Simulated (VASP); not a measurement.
A run of VASP 6.6.1 is set up as follows.

Contents of INCAR:

```
SYSTEM = CuSi16C16
  PREC = Accurate
  ENCUT = 520
  EDIFF = 1E-6
  ISMEAR = -1
  SIGMA = 0.01
  LREAL = Auto
  LASPH = .True.
  NELM = 120
  ALGO = Normal
  ISIF = 2
  LWAVE = .False.
  LCHARG = .True.
  GGA = PE
  LELF = .True.
  LVHAR = .True.
  NBANDS = 92
  NELECT = 138.0
  GGA_COMPAT = .False.
```

Contents of KPOINTS:

```
regular mesh
0
Gamma
  1 1 1
  0 0 0
```

File POSCAR:

```
CuSi16C16
1.0
   -4.3797050000      4.3797050000     -4.3797050000
    4.3797050000      4.3797050000      4.3797050000
    4.3797050000     -4.3797050000     -4.3797050000
Si C Cu
16 16 1
Direct
    0.0000592506     -0.0074993635      0.7419304497
    0.0000497750      0.2525393834      0.4984808338
    0.0000407562      0.5185810460      0.2727712255
    0.0000486334      0.7547365633      0.0044501856
    0.2485925422      0.0028627499      0.5038784576
    0.2591247584      0.2538685825      0.2634763072
    0.2719485673      0.5221397332      0.0033217991
    0.2513627059      0.7542050207      0.7549389742
    0.5002640589      0.0036753617      0.2531542650
    0.4977297558      0.2526489798      0.0045143451
    0.4998421127      0.5034619912      0.7529411227
    0.5023791557      0.7549846394      0.5068413284
    0.7409890620     -0.0051971537      0.0044033788
    0.7281694772      0.2502603486      0.7314675303
    0.7487345609      0.5029004237      0.5036323223
    0.7515197941      0.7543321982      0.2553508741
    0.0000584514      0.0029467738      0.0040733337
    0.0000691827      0.2495161204      0.7359406627
    0.0000456652      0.5034155268      0.5094647927
    0.0000546840      0.7571346700      0.2543191836
    0.2526251197      0.0027526968      0.7542758017
    0.2506011250      0.2527162218      0.5053775311
    0.2612033231      0.5124528935      0.2665129272
    0.2502721074      0.7587114886      0.0042344176
    0.4929091115     -0.0038832524      0.4973255048
    0.5016595867      0.2529392961      0.2544569783
    0.5072221759      0.5032699691      0.0044789546
    0.4984496673      0.7513369051      0.7528519615
    0.7494978543      0.0021669268      0.2548230988
    0.7389171188      0.2513105335      0.0053471638
    0.7498285843      0.5084925811      0.7540157385
    0.7474812801      0.7501993856      0.5017170106
    0.0000784299      0.2841827246     -0.0049366339
```

Potentials or basis: VASP PAW PBE potentials, release 64 (Si, C, Cu).

Run with:

```sh
$ cat potpaw_PBE.64/Si/POTCAR potpaw_PBE.64/C/POTCAR potpaw_PBE.64/Cu/POTCAR > POTCAR
$ mpirun -np 1 vasp_gam > vasp.out
```

(1) What does it give for the largest force?

Answers

(1) 1.623 eV/Å.

Caveat: the k points lie up to 1.01 Å⁻¹ apart, too coarse for converged energies, forces and pressures; the cell carries a net charge on a neutralising background, which shifts energy and pressure.

Time and hardware: the PBE single point behind this (33 atoms in its input) took 1.9 min of wall time on one MPI rank of Intel Xeon 8481C. The host was shared with other jobs.
